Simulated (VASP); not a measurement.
The system is Li.

```
CELL_PARAMETERS angstrom
-3.39473 3.39473 2.35065
3.39473 -3.39473 2.35065
3.39473 3.39473 -2.35065
ATOMIC_POSITIONS crystal
Li 0.00000 0.00000 0.00000
Li 0.75000 0.25000 0.50000
Li 0.37500 0.62500 0.75000
Li 0.37500 0.12500 0.75000
Li 0.37500 0.62500 0.25000
Li 0.87500 0.62500 0.25000
```

The cell was generated, and may not be a known phase.

| Property | Result |
| --- | --- |
| Program | VASP 6.6.1 |
| Task | relaxation of cell and atoms |
| Functional | PBE |
| Potentials or basis | VASP PAW PBE potentials, release 64 (Li_sv) |
| Cutoff | 600 eV |
| k mesh | 10 × 10 × 10 |
| Occupations | gaussian, width 0.1 eV |
| Spin | no spin polarisation |

At the start: pressure 2.8 GPa; volume 18.06 Å³/atom.

Question: How do energy, volume and symmetry change on relaxing?

Answer: Over 14 steps the energy falls by 85.6 meV/atom and the volume is 19.76 Å³/atom (+9.4 %); space group I4_1/amd (No. 141, to 0.1 Å) before and after.

Step by step:
```csv
step,energy change (eV),largest force (eV/Å),pressure (GPa),volume (Å³)
1,0.0000,0.0000,2.83,108.36
2,-0.0983,0.0000,2.02,113.42
3,-0.2589,0.0000,0.11,129.43
4,-0.2701,0.0000,-0.50,135.89
5,-0.3084,0.0000,-0.57,135.51
6,-0.4098,0.0000,-0.86,133.85
7,-0.4204,0.0000,-1.99,128.40
8,-0.4504,0.0000,-1.18,132.24
9,-0.4588,0.0000,-1.38,131.30
10,-0.4997,0.0000,-0.80,124.51
11,-0.5114,0.0000,-0.28,119.58
12,-0.5116,0.0000,-0.19,118.77
13,-0.5134,0.0000,-0.05,118.64
14,-0.5136,0.0000,0.01,118.57
```

Final structure:
```
Li
1.0
    -3.12521    3.12521    3.03499
     3.12521   -3.12521    3.03499
     3.12521    3.12521   -3.03499
Li
6
Cartesian
  0.0000 0.0000 0.0000
  0.0000 3.1252 1.5175
  3.1252 1.5626 0.7587
  1.5626 3.1252 -0.7587
  1.5626 0.0000 2.2762
  0.0000 1.5626 3.7937
```

Caveat: the cutoff is under 1.25 times the usual one of these potentials, so pressure, stress and relaxed cells hold a basis-set (Pulay) error.

Cost: the PBE cell relaxation behind this (6 atoms in its input) took 85 min of wall time on one MPI rank of Intel Xeon Platinum 8259CL (Skylake/Cascade Lake). Launch command: `mpirun -np 1 vasp_std > vasp.out`. The host was shared, so the time is rough.
